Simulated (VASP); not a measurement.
Write the native input for VASP 6.6.1 that does the following.

| Quantity | Value |
| --- | --- |
| Task | single point |
| Functional | PBE |
| Potentials or basis | VASP PAW PBE potentials, release 64 (V_sv, O) |
| Cutoff | 520 eV |
| k mesh | 10 × 10 × 10 |
| Occupations | gaussian, width 0.1 eV |
| Spin | no spin polarisation |
| Dipole correction | no |
| Further INCAR settings | ALGO = Normal; EDIFF = 1e-06; NBANDS = 37 |

The structure of V2O5 lies in POSCAR:

```
V2O5
1.0
   -2.4854970933      2.4854970933      4.4054219732
    2.4854970933     -2.4854970933      4.4054219732
    2.4854970933      2.4854970933     -4.4054219732
V O
2 5
Direct
    0.3005340570      0.3005340570      0.0000000000
    0.6994659430      0.6994659430      0.0000000000
    0.0000000000      0.0000000000      0.5000000000
    0.5000000000      0.0000000000      0.0000000000
    0.0000000000      0.5000000000      0.0000000000
    0.5000000000      0.5000000000      0.5000000000
    0.5000000000      0.5000000000      0.0000000000
```

The cell was built from a structure type or drawn by symmetry, and may not be a known phase.

One way to write it, as run:

INCAR

```
  ALGO = Normal
  EDIFF = 1E-6
  ENCUT = 520
  GGA = PE
  ISIF = 2
  ISMEAR = 0
  LASPH = True
  LCHARG = True
  LELF = True
  LREAL = False
  LVHAR = True
  LWAVE = False
  NBANDS = 37
  NELM = 100
  PREC = Accurate
  SIGMA = 0.1
```

KPOINTS

```
k-points
0
Gamma
  10 10 10
```

Potentials or basis: VASP PAW PBE potentials, release 64 (V_sv, O).

Launch:

```console
$ cat potpaw_PBE.64/V_sv/POTCAR potpaw_PBE.64/O/POTCAR > POTCAR
$ mpirun -np 1 vasp_std > vasp.out
```

It gave:

```json
{
  "Pressure": "0.7 GPa",
  "Largest force": "0.033 eV/Å",
  "Band gap on the k mesh": "zero (bands 28 and 29 overlap by 0.18 eV)"
}
```

Caveat: the run has no spin polarisation; semilocal functionals often make such compounds metallic where correlation or magnetic order opens a gap, which also shifts bond lengths.

It took 6.6 min on 1 thread of Intel(R) Xeon(R) Platinum 8488C (Sapphire Rapids), on a shared host, peak memory 0.46 GiB.
